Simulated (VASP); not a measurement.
## Ge: single point with r2SCAN

The system is Ge.

```
Ge
1.0
     0.00000    2.74877    3.02365
     2.74877    0.00000    3.02365
     2.74877    2.74877    0.00000
Ge
2
Direct
  0.50000 0.50000 0.50000
  0.75000 0.75000 0.75000
```

This cell differs from its parent crystal: ratio of the length along z to the lengths across it x 1.1, volume and fractional coordinates fixed.

- Program: VASP 6.6.1
- Task: single point
- Functional: r2SCAN
- Potentials or basis: VASP PAW PBE potentials, release 64 (Ge_d)
- Cutoff: 520 eV
- k mesh: 12 × 12 × 12
- Occupations: gaussian, width 0.03 eV
- Spin: no spin polarisation
- Dipole correction: no
- Further INCAR settings: ALGO = Normal; EDIFF = 1e-06; NBANDS = 21

```json
{
 "Pressure": "0.1 GPa",
 "Band gap on the k mesh": "zero (bands 14 and 15 overlap by 0.06 eV)"
}
```

Stress tensor (GPa, compression positive):
```
 3.09  0.00  0.00
 0.00  3.09  0.00
 0.00  0.00 -5.83
```

Levels at points of the mesh, in eV from the Fermi level:
| k point | band 10 | band 11 | band 12 | band 13 | band 14 | band 15 | band 16 | band 17 | band 18 | band 19 |
| --- | --- | --- | --- | --- | --- | --- | --- | --- | --- | --- |
| (0.00, 0.00, 0.00) | -25.42 | -13.44 | -0.79 | -0.01 | 0.07 | 0.07 | 2.37 | 2.37 | 2.88 | 6.86 |
| (0.50, 0.00, 0.00) | -25.40 | -11.26 | -8.03 | -2.14 | -1.20 | 0.01 | 3.71 | 4.07 | 7.53 | 10.58 |
| (0.50, 0.50, 0.00) | -25.38 | -9.71 | -9.71 | -2.92 | -2.92 | 1.34 | 1.34 | 9.68 | 9.68 | 11.63 |
| (0.50, 0.00, 0.50) | -25.41 | -9.22 | -9.22 | -3.60 | -3.60 | 0.51 | 0.51 | 9.31 | 9.31 | 11.36 |

Wall time 6.6 min on 1 thread of Intel(R) Xeon(R) Platinum 8259CL CPU @ 2.50GHz (Skylake/Cascade Lake), with other jobs on the host, peak memory 0.25 GiB.

Caveat: the stress differs along the axes, from -6 to 3 GPa; semilocal functionals underestimate gaps, and a narrow one can read as zero; the PAW data sets were made with another functional, which shifts forces and pressure a little.
